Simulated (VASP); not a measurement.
**Si8HC8 (a cell with a defect): single point with r2SCAN+D3(BJ)**

Si8HC8 (a cell with a defect):

```xyz
17
Lattice="-3.0760 -5.3278 0.0000 4.6140 -2.6639 0.0000 0.0000 0.0000 5.0480" Properties=species:S:1:pos:R:3 pbc="T T T"
Si    0.0334   -3.5888    0.0384
Si    1.5729   -4.4452    2.5702
Si    3.1081   -3.5739    0.0433
Si    0.0776   -1.8243    2.5607
Si    1.5836   -0.9037    0.0384
Si    3.0951   -1.8087    2.5701
Si    1.5848   -6.2463    0.0547
Si   -1.5163   -4.4558    2.5631
C     0.0117   -3.5954    1.9169
C     1.5752   -4.4758    4.4705
C     3.1345   -3.5891    1.9258
C     0.0481   -1.8072    4.4707
C     1.5784   -0.8816    1.9169
C     3.1227   -1.7954    4.4705
C     1.5715   -6.2386    1.9417
C    -1.5039   -4.4630    4.4476
H     1.5604   -2.6804    3.2235
```

```
Program                : VASP 6.6.1
Task                   : single point
Functional             : r2SCAN
Dispersion             : D3(BJ)
Potentials or basis    : VASP PAW PBE potentials, release 64 (Si, C, H)
Cutoff                 : 520 eV
k mesh                 : 2 × 2 × 2
Occupations            : gaussian, width 0.05 eV
Spin                   : collinear spin
Starting moments       : [0.0, 0.0, 0.0, 0.0, 0.0, 0.0, 0.0, 0.0, 0.0, 0.0, 0.0, 0.0, 0.0, 0.0, 0.0, 0.0, 1.0] μB
Dipole correction      : no
Further INCAR settings : LREAL = Auto; ALGO = Normal; EDIFF = 1e-06; NBANDS = 50
```

| Quantity | Value |
| --- | --- |
| Pressure | -0.1 GPa |
| Largest force | 0.011 eV/Å |
| Net moment | 0.00 μB per cell |
| Valence electrons inside the program's atomic spheres | Si 1.69, 1.66, 1.68 (each value once); C 2.57, 2.56, 2.55, 2.58 (each value once); H 0.53 |
| Dispersion energy per atom | -0.138 eV |

Forces on the atoms (eV/Å):
```
Si  -0.001 -0.004  0.003
Si  -0.002 -0.005 -0.009
Si   0.001  0.001 -0.001
Si  -0.007  0.005 -0.007
Si   0.004  0.003  0.003
Si   0.005  0.004 -0.007
Si  -0.001  0.001 -0.001
Si   0.002 -0.003 -0.006
C   -0.001  0.001  0.004
C    0.003  0.008  0.004
C   -0.004  0.004 -0.006
C    0.001  0.003  0.005
C   -0.004 -0.004  0.003
C   -0.003 -0.005  0.008
C    0.005 -0.006  0.006
C    0.001 -0.004  0.004
H    0.001  0.000 -0.002
```

Stress tensor (GPa, compression positive):
```
-1.49  1.27  0.38
 1.27 -0.02 -0.21
 0.38 -0.21  1.15
```

Levels at points of the mesh, in eV from the Fermi level:
Spin up:
```tsv
k point	band 30	band 31	band 32	band 33	band 34	band 35
(0.00, 0.00, 0.00)	-0.49	-0.38	-0.26	-0.25	3.08	3.30
(0.50, 0.00, 0.00)	-1.08	-1.06	-1.03	-0.52	2.69	4.49
(0.00, 0.50, 0.00)	-1.36	-0.94	-0.83	-0.17	2.99	3.41
(0.50, 0.50, 0.00)	-1.88	-1.86	-1.82	0.17	4.65	4.66
(0.00, 0.00, 0.50)	-1.04	-0.96	-0.95	0.24	3.44	4.27
(0.50, 0.00, 0.50)	-2.15	-2.12	-2.10	0.89	4.91	4.96
(0.00, 0.50, 0.50)	-2.12	-2.08	-1.92	-0.82	3.39	3.47
(0.50, 0.50, 0.50)	-2.77	-2.71	-2.65	0.54	4.81	4.87
```
Spin down:
```csv
k point,band 29,band 30,band 31,band 32,band 33,band 34,band 35,band 36
"(0.00, 0.00, 0.00)",-1.49,-0.49,-0.38,-0.26,-0.25,3.08,3.30,4.11
"(0.50, 0.00, 0.00)",-1.13,-1.08,-1.06,-1.03,-0.52,2.69,4.49,5.88
"(0.00, 0.50, 0.00)",-1.42,-1.36,-0.94,-0.83,-0.17,2.99,3.41,4.25
"(0.50, 0.50, 0.00)",-1.95,-1.88,-1.86,-1.82,0.17,4.65,4.66,4.74
"(0.00, 0.00, 0.50)",-1.06,-1.04,-0.96,-0.95,0.24,3.44,4.27,4.97
"(0.50, 0.00, 0.50)",-2.17,-2.15,-2.12,-2.10,0.89,4.91,4.96,5.04
"(0.00, 0.50, 0.50)",-2.13,-2.12,-2.08,-1.92,-0.82,3.39,3.47,3.58
"(0.50, 0.50, 0.50)",-2.82,-2.77,-2.71,-2.65,0.54,4.81,4.87,4.92
```

Run time: 5.4 min on 1 thread of AMD EPYC 9R45 (Zen 5), on a shared host, peak memory 0.36 GiB.

Caveat: the k points lie up to 0.62 Å⁻¹ apart; the PAW data sets were made with another functional, which shifts forces and pressure a little.
